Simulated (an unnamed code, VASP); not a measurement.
Two plane-wave programs on ZrH6

```
Zr H
1.0
     2.40339    1.38760    4.48931
    -2.40339    1.38760    4.48931
     0.00000   -2.77519    4.48931
Zr H
2 12
Cartesian
  0.0000 0.0000 6.7340
  0.0000 0.0000 0.0000
  0.9840 1.0656 8.2343
  -1.4148 0.3194 8.2343
  0.4308 -1.3850 8.2343
  -1.9726 -0.0026 7.4783
  0.9840 1.7096 7.4783
  0.9886 -1.7070 7.4783
  -0.9840 -1.0656 5.2336
  1.4148 -0.3194 5.2336
  -0.4308 1.3850 5.2336
  1.9726 0.0026 5.9897
  -0.9840 -1.7096 5.9897
  -0.9886 1.7070 5.9897
```

Alike in both runs: functional PBE; k mesh 12 × 12 × 12; occupations gaussian, width 0.1 eV; no spin polarisation.

The unnamed code relaxed the structure, and its values are those at the end. VASP's run is a single point on that final structure, the one shown.

|  | VASP | unnamed code |
| --- | --- | --- |
| version | VASP 6.6.1 | unnamed code |
| potentials or method | VASP PAW PBE potentials, release 64 (Zr_sv, H) | scalar-relativistic, plane waves, PAW |
| plane-wave cutoff (eV) | 520 | 420 |
| valence electrons in the cell | 36 | 36 |

```tsv
	VASP	unnamed code	unnamed code less VASP
gap on the k mesh at the Fermi level (eV)	none	none	-
pressure (GPa)	-0.2	0.0	+0.15
rms of the force components (eV/Å)	0.003	0.001	-0.0024
```

A gap of «none» marks a metal or a gap that the smearing closes. With one functional, cell and mesh, what is left measures potentials, basis and numerics.

Time and hardware:

|  | unnamed code | VASP |
| --- | --- | --- |
| wall time | 168 s | not given |
| run on | 1 thread | 1 core |
| processor | Intel Xeon Platinum 8259CL (Skylake/Cascade Lake) | Intel Xeon Platinum 8488C (Sapphire Rapids) |
| launch command | `dft run input.yaml --threads 1 --pin off --max-ram 2560MiB --backend cpu --events-out ev --progress --plain --runs-dir out` | `mpirun -np 1 vasp_std > vasp.out` |

Each time is that of a single run on a shared host, so it is rough. The unnamed code's time covers its whole relaxation, of 6 steps. The unnamed code was a development build. These times show the scale of the cost.
